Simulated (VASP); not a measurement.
# VI (Pm-3m) in VASP: notebook

VI is run at these levels: PBE; tasks: single point, relaxation of cell and atoms.

Program: VASP 6.6.1. These are calculated values, not measurements. Logs are shortened: lines on timing, memory, paths and dates and some standing lists are left out, and cuts for length are marked.

## Step 1: The cell of the first run

The structure is cubic, space group Pm-3m (No. 221). Conventional cell: a = 3.644 Å, b = 3.644 Å, c = 3.644 Å, α = 90.00°, β = 90.00°, γ = 90.00°. V (site symmetry m-3m) has 8 I at 3.16 Å and 6 V at 3.64 Å within 4.2 Å. I (site symmetry m-3m) has 8 V at 3.16 Å and 6 I at 3.64 Å within 4.2 Å.

## Step 2: Single point, PBE, collinear spin, ferromagnetic start

INCAR

```
ALGO     = Normal         # electronic algorithm
EDIFF    = 1E-7           # SCF threshold, eV
ENCUT    = 520            # plane-wave cutoff, eV
GGA      = PE             # functional
ISIF     = 2              # what is computed and relaxed
ISMEAR   = 0              # smearing method
ISPIN    = 2              # spin polarisation
LASPH    = True           # aspherical terms in the spheres
LCHARG   = False          # write CHGCAR
LMAXMIX  = 4              # l up to which the mixer works
LORBIT   = 11             # projections on sites
LREAL    = False          # projectors in reciprocal space
LWAVE    = False          # write WAVECAR
MAGMOM   = 3.79 0         # initial moments
NBANDS   = 21             # bands
NELM     = 150            # most SCF steps
PREC     = Accurate       # precision mode
SIGMA    = 0.1            # smearing width, eV
```

KPOINTS

```
k-points
0
Gamma
  4 4 4
```

POSCAR

```
VI
1.0
    3.6437309865      0.0000000000      0.0000000000
    0.0000000000      3.6437309865      0.0000000000
    0.0000000000      0.0000000000      3.6437309865
V I
1 1
Direct
    0.0000000000      0.0000000000      0.0000000000
    0.5000000000      0.5000000000      0.5000000000
```

Potentials or basis: VASP PAW PBE potentials, release 64 (V_sv, I).

Launch:

```
> cat potpaw_PBE.64/V_sv/POTCAR potpaw_PBE.64/I/POTCAR > POTCAR
> mpirun -np 1 vasp_std > vasp.out
```

OUTCAR:

```text
EDIFF = 1E-7
   ENCUT = 520
   GGA = PE
   ISIF = 2
   ISMEAR = 0
   ISPIN = 2
   LASPH = True
   LORBIT = 11
   LREAL = False
   NELM = 150
   PREC = Accurate

 ion  position               nearest neighbor table
   1  0.000  0.000  0.000-   2 3.16   2 3.16   2 3.16   2 3.16   2 3.16   2 3.16   2 3.16   2 3.16

   2  0.500  0.500  0.500-   1 3.16   1 3.16   1 3.16   1 3.16   1 3.16   1 3.16   1 3.16   1 3.16

  LATTYP: Found a simple cubic cell.
 ALAT       =     3.6437309865

  Lattice vectors:

 A1 = (   3.6437309865,   0.0000000000,   0.0000000000)
 A2 = (   0.0000000000,   3.6437309865,   0.0000000000)
 A3 = (   0.0000000000,   0.0000000000,   3.6437309865)

Analysis of symmetry for initial positions (statically):
=====================================================================
 Subroutine PRICEL returns:
 Original cell was already a primitive cell.

 Routine SETGRP: Setting up the symmetry group for a
 simple cubic supercell.

 Subroutine GETGRP returns: Found 48 space group operations
 (whereof 48 operations were pure point group operations)
 out of a pool of 48 trial point group operations.

The static configuration has the point symmetry O_h .

Analysis of symmetry for dynamics (positions and initial velocities):
=====================================================================
 Subroutine PRICEL returns:
 Original cell was already a primitive cell.

 Routine SETGRP: Setting up the symmetry group for a
 simple cubic supercell.

 Subroutine GETGRP returns: Found 48 space group operations
 (whereof 48 operations were pure point group operations)
 out of a pool of 48 trial point group operations.

The dynamic configuration has the point symmetry O_h .

Analysis of structural, dynamic, and magnetic symmetry:
=====================================================================
 Subroutine PRICEL returns:
 Original cell was already a primitive cell.

 Routine SETGRP: Setting up the symmetry group for a
 simple cubic supercell.

 Subroutine GETGRP returns: Found 48 space group operations
 (whereof 48 operations were pure point group operations)
 out of a pool of 48 trial point group operations.

The overall configuration has the point symmetry O_h .

 Subroutine INISYM returns: Found 48 space group operations
 (whereof 48 operations are pure point group operations),
 and found     1 'primitive' translations

----------------------------------------------------------------------------------------

                                     Primitive cell

  volume of cell :      48.3770

  direct lattice vectors                    reciprocal lattice vectors
     3.643730987  0.000000000  0.000000000     0.274443971  0.000000000  0.000000000
     0.000000000  3.643730987  0.000000000     0.000000000  0.274443971  0.000000000
     0.000000000  0.000000000  3.643730987     0.000000000  0.000000000  0.274443971

  length of vectors
     3.643730987  3.643730987  3.643730987     0.274443971  0.274443971  0.274443971

  position of ions in fractional coordinates (direct lattice)
     0.000000000  0.000000000  0.000000000
     0.500000000  0.500000000  0.500000000

  ion indices of the primitive-cell ions
   primitive index   ion index
                 1           1
                 2           2

----------------------------------------------------------------------------------------

 KPOINTS: k-points

Automatic generation of k-mesh.
 Grid dimensions read from file:
 generate k-points for:    4    4    4

 Generating k-lattice:

  Cartesian coordinates                     Fractional coordinates (reciprocal lattice)
     0.068610993  0.000000000  0.000000000     0.250000000  0.000000000  0.000000000
     0.000000000  0.068610993  0.000000000     0.000000000  0.250000000  0.000000000
     0.000000000  0.000000000  0.068610993     0.000000000  0.000000000  0.250000000

  Length of vectors
     0.068610993  0.068610993  0.068610993

  Shift w.r.t. Gamma in fractional coordinates (k-lattice)
     0.000000000  0.000000000  0.000000000

 Subroutine IBZKPT returns following result:
 ===========================================

 Found     10 irreducible k-points:

 Following reciprocal coordinates:
            Coordinates               Weight
  0.000000  0.000000  0.000000      1.000000
  0.250000  0.000000  0.000000      6.000000
  0.500000  0.000000  0.000000      3.000000
  0.250000  0.250000  0.000000     12.000000
  0.500000  0.250000  0.000000     12.000000
  0.500000  0.500000  0.000000      3.000000
  0.250000  0.250000  0.250000      8.000000
  0.500000  0.250000  0.250000     12.000000
  0.500000  0.500000  0.250000      6.000000
  0.500000  0.500000  0.500000      1.000000
   k-points           NKPTS =     10   k-points in BZ     NKDIM =     10   number of bands    NBANDS=     21
   number of dos      NEDOS =    301   number of ions     NIONS =      2
   total plane-waves  NPLWV =  21952
   dimension x,y,z NGX =    28 NGY =   28 NGZ =   28
   dimension x,y,z NGXF=    56 NGYF=   56 NGZF=   56
   ions per type =               1   1
   NGX,Y,Z   is equivalent  to a cutoff of  12.78, 12.78, 12.78 a.u.
   NGXF,Y,Z  is equivalent  to a cutoff of  25.55, 25.55, 25.55 a.u.
 SYSTEM =  unknown system
   PREC   = accura    normal or accurate (medium, high low for compatibility)
   ISTART =      0    job   : 0-new  1-cont  2-samecut
   ICHARG =      2    charge: 1-file 2-atom 10-const
   ISPIN  =      2    spin polarized calculation?
   LNONCOLLINEAR =      F non collinear calculations
   LSORBIT =      F    spin-orbit coupling
   LASPH  =      T    aspherical Exc in radial PAW
   ENCUT  =  520.0 eV  38.22 Ry    6.18 a.u.   6.77  6.77  6.77*2*pi/ulx,y,z
   NELM   =    150;   NELMIN=  2; NELMDL= -5     # of ELM steps
   EDIFF  = 0.1E-06   stopping-criterion for ELM
   LREAL  =      F    real-space projection
   EDIFFG = 0.1E-05   stopping-criterion for IOM
   NSW    =      0    number of steps for IOM
   IBRION =     -1    ionic relax: 0-MD 1-quasi-New 2-CG
   NFREE  =      0    steps in history (QN), initial steepest desc. (CG)
   ISIF   =      2    stress and relaxation
   ISYM   =      2    0-nonsym 1-usesym 2-fastsym
   POTIM  = 0.5000    time-step for ionic-motion
   TEBEG  =    0.0;   TEEND  =   0.0 temperature during run
   PSTRESS=    0.0 pullay stress
   NELECT =      20.0000    total number of electrons
   NUPDOWN=      -1.0000    fix difference up-down
   EMIN   =  10.00;   EMAX   =-10.00  energy-range for DOS
   EFERMI =   0.00;   METHOD = LEGACY
   ISMEAR =     0;   SIGMA  =   0.10  broadening in eV -4-tet -1-fermi 0-gaus
   EFERMI_NEDOS =   21; number of points for ismear=-14 and -15
   IALGO  =     38    algorithm
   IMIX   =      4    mixing-type and parameters
     AMIX     =   0.40;   BMIX     =  1.00
     AMIX_MAG =   1.60;   BMIX_MAG =  1.00
  volume/ion in A,a.u.               =      24.19       163.23
  Fermi-wavevector in a.u.,A,eV,Ry     =   1.219566  2.304645 20.236495  1.487340
  Thomas-Fermi vector in A             =   2.354813
   LORBIT       =     11    0 simple, 1 ext, 2 COOP (PROOUT), +10 PAW based schemes
   GGA     = PE    functional components
   LHFCALC =     F    Hartree Fock is set to
   AEXX    =    0.0000 exact exchange contribution
   IVDW    =     0    specifies the selected vdW correction
   LEPSILON=     F    determine dielectric tensor
   LRPA    =     F    only Hartree local field effects (RPA)
 spin polarized calculation
 Gauss-broadening in eV      SIGMA  =   0.10
  energy-cutoff  :      520.00
  volume of cell :       48.38
 maximum number of plane-waves:      1328
 NGX is ok and might be reduce to    28

 number of electron      20.0000011 magnetization       3.6822586

 Free energy of the ion-electron system (eV)
  ---------------------------------------------------
  ext. energy  EPLUGINS =         0.00000000
  ---------------------------------------------------
  free energy    TOTEN  =        -9.07677657 eV

  energy without entropy =       -9.05386117  energy(sigma->0) =       -9.06531887

 E-fermi :   8.5204     XC(G=0): -10.2603

 val. band max:        8.5021678512   @ k =   0.0000   0.0000   0.0000
 cond. band min:       8.5336639972   @ k =   0.2500   0.0000   0.0000
 fundamental gap:      0.0314961460
 Fermi energy:         8.5204323182

 spin component 1

 k-point     1 :       0.0000    0.0000    0.0000
  band No.  band energies     occupation
      1     -56.5876      1.00000
      2     -30.5011      1.00000
      3     -30.5011      1.00000
      4     -30.5011      1.00000
      5      -7.2014      1.00000
      6       5.0996      1.00000
[... 13 lines left out ...]
     20      20.5175      0.00000
     21      20.5175      0.00000
[... 193 lines left out ...]
 k-point    10 :       0.5000    0.5000    0.5000
  band No.  band energies     occupation
      1     -56.5845      1.00000
      2     -30.5167      1.00000
      3     -30.5167      1.00000
      4     -30.5167      1.00000
      5      -5.1269      1.00000
      6       2.2660      1.00000
[... 13 lines left out ...]
     20      23.6208      0.00000
     21      24.1089      0.00000
 Fermi energy:         8.5204323182

 spin component 2

 k-point     1 :       0.0000    0.0000    0.0000
  band No.  band energies     occupation
      1     -53.6709      1.00000
      2     -27.6008      1.00000
      3     -27.6008      1.00000
      4     -27.6008      1.00000
      5      -7.1442      1.00000
      6       5.1970      1.00000
[... 13 lines left out ...]
     20      20.8644      0.00000
     21      20.8644      0.00000
[... 193 lines left out ...]
 k-point    10 :       0.5000    0.5000    0.5000
  band No.  band energies     occupation
      1     -53.6677      1.00000
      2     -27.6174      1.00000
      3     -27.6174      1.00000
      4     -27.6174      1.00000
      5      -5.1991      1.00000
      6       2.5551      1.00000
[... 13 lines left out ...]
     20      23.8990      0.00000
     21      24.0190      0.00000

------------------------ aborting loop because EDIFF is reached ----------------------------------------

  FORCE on cell =-STRESS in cart. coord.  units (eV):
  Direction    XX          YY          ZZ          XY          YZ          ZX
  --------------------------------------------------------------------------------------
  -------------------------------------------------------------------------------------
  Total       -0.0162554     -0.0162554     -0.0162554     -0.0000000      0.0000000      0.0000000
  in kB       -0.5383552     -0.5383552     -0.5383552     -0.0000000      0.0000000      0.0000000
  external PRESSURE =      -0.5383552 kB  Pullay stress =       0.0000000 kB

 VOLUME and BASIS-vectors are now :
 -----------------------------------------------------------------------------
  energy-cutoff  :      520.00
  volume of cell :       48.38
      direct lattice vectors                 reciprocal lattice vectors
     3.643730987  0.000000000  0.000000000     0.274443971  0.000000000  0.000000000
     0.000000000  3.643730987  0.000000000     0.000000000  0.274443971  0.000000000
     0.000000000  0.000000000  3.643730987     0.000000000  0.000000000  0.274443971

 POSITION                                       TOTAL-FORCE (eV/Angst)
 -----------------------------------------------------------------------------------
      0.00000      0.00000      0.00000         0.000000      0.000000      0.000000
      1.82187      1.82187      1.82187         0.000000      0.000000      0.000000
 -----------------------------------------------------------------------------------
    total drift:                               -0.000000      0.000000     -0.000000

  FREE ENERGIE OF THE ION-ELECTRON SYSTEM (eV)
  ---------------------------------------------------
  free  energy   TOTEN  =        -9.0767765750 eV

  energy  without entropy=       -9.0538611710  energy(sigma->0) =       -9.06531887

 total charge

# of ion       s       p       d       tot
------------------------------------------
    1        2.139   6.038   3.172  11.349
    2        1.528   2.691   0.071   4.289
--------------------------------------------------
tot          3.667   8.729   3.242  15.638

 magnetization (x)

# of ion       s       p       d       tot
------------------------------------------
    1        0.043   0.030   2.936   3.009
    2        0.022  -0.116   0.035  -0.059
--------------------------------------------------
tot          0.065  -0.086   2.971   2.950
```

Run time: 12 s. Hardware: 1 thread of AMD EPYC 9R45 (Zen 5), shared host; peak memory 0.15 GiB.

What came out:

```
Free energy                                           : -9.0768 eV
Pressure                                              : -0.1 GPa
Net moment                                            : 3.68 μB per cell
Site moments                                          : V +3.01; I -0.06 μB
Valence electrons inside the program's atomic spheres : V 11.35; I 4.29
```

Levels at points of the mesh, in eV from the Fermi level:
Spin up:
```csv
k point,band 9,band 10,band 11,band 12,band 13,band 14,band 15,band 16
"(0.00, 0.00, 0.00)",-2.19,-2.19,-0.86,-0.45,-0.45,-0.45,4.85,4.85
"(0.50, 0.00, 0.00)",-1.74,-0.37,-0.16,0.70,0.70,1.90,4.16,4.26
"(0.50, 0.50, 0.00)",-2.14,-1.00,-1.00,-0.78,-0.05,0.70,5.89,5.89
"(0.50, 0.50, 0.50)",-0.02,-0.02,0.15,0.15,0.15,0.79,0.79,0.79
```
Spin down:
```tsv
k point	band 5	band 6	band 7	band 8	band 9	band 10	band 11	band 12
(0.00, 0.00, 0.00)	-15.66	-3.32	-3.32	-3.32	-0.02	-0.02	0.63	2.14
(0.50, 0.00, 0.00)	-14.93	-7.46	-3.14	-3.14	0.86	2.27	2.70	2.91
(0.50, 0.50, 0.00)	-14.37	-6.35	-6.35	-2.19	-1.00	1.35	1.35	1.47
(0.50, 0.50, 0.50)	-13.72	-5.97	-5.97	-5.97	1.30	1.30	1.30	2.97
```

Caveat: the k points lie up to 0.43 Å⁻¹ apart; spin-orbit coupling is left out, which moves the levels of the heavy elements; semilocal functionals often make such compounds metallic where correlation or magnetic order opens a gap, which also shifts bond lengths.

(Part 1 of 2 ends here.)
